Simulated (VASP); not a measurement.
A run of VASP 6.6.1 is set up as follows.

Contents of INCAR:

```
  ALGO = Normal
  EDIFF = 1E-6
  ENCUT = 400
  GGA_COMPAT = F
  ISIF = 2
  ISMEAR = 0
  LASPH = T
  LCHARG = F
  LREAL = F
  LWAVE = F
  NBANDS = 48
  NELM = 120
  PREC = Accurate
  SIGMA = 0.05
```

Contents of KPOINTS:

```
k-points
0
Gamma
  2 2 2
```

POSCAR

```
Si
1.0
    0.0000000000      5.4300000000      5.4300000000
    5.4300000000      0.0000000000      5.4300000000
    5.4300000000      5.4300000000      0.0000000000
Si
17
Direct
   -0.0170502762     -0.0174239411      0.0480755064
    0.1279042357      0.1275322284      0.1293771639
    0.0070608656      0.0066953039      0.5077365562
    0.1075677716      0.1072012891      0.6742267035
    0.0043219153      0.4991707182     -0.0064872928
    0.1278662063      0.6113542357      0.1294236648
    0.0069793738      0.4747062615      0.5077810313
    0.1360277164      0.6191566298      0.6218115101
    0.4995434622      0.0039506446     -0.0064852670
    0.6117264273      0.1274901473      0.1294315838
    0.4750742173      0.0066086556      0.5077891344
    0.6195244015      0.1356601289      0.6218131676
    0.4995185083      0.4991424494     -0.0064667587
    0.6306720074      0.6303007366      0.1048751381
    0.5060730203      0.5057045120      0.4786663904
    0.6195118785      0.6191422652      0.6218244015
    0.8515719153      0.8512013812      0.4422711786
```

Potentials or basis: VASP PAW LDA potentials, release 64 (Si).

The run is started by

```bash
$ cat potpaw_LDA.64/Si/POTCAR > POTCAR
$ mpirun -np 1 vasp_std > vasp.out
```

Question: Estimate the pressure.

Answer: 1.3 GPa.

Question: Estimate the band gap on the k mesh.

Answer: Zero (bands 34 and 35 overlap by 0.11 eV).

Question: Estimate the largest force.

Answer: 0.389 eV/Å.

Stress tensor (GPa, compression positive):
```
 1.33 -0.38  0.38
-0.38  1.33  0.38
 0.38  0.38  1.33
```

Caveat: the k points lie up to 0.50 Å⁻¹ apart.

Run time: the LDA single point behind this (17 atoms in its input) took 84 s of wall time on one MPI rank of Intel Xeon 8481C. The host was shared, so the time is rough.
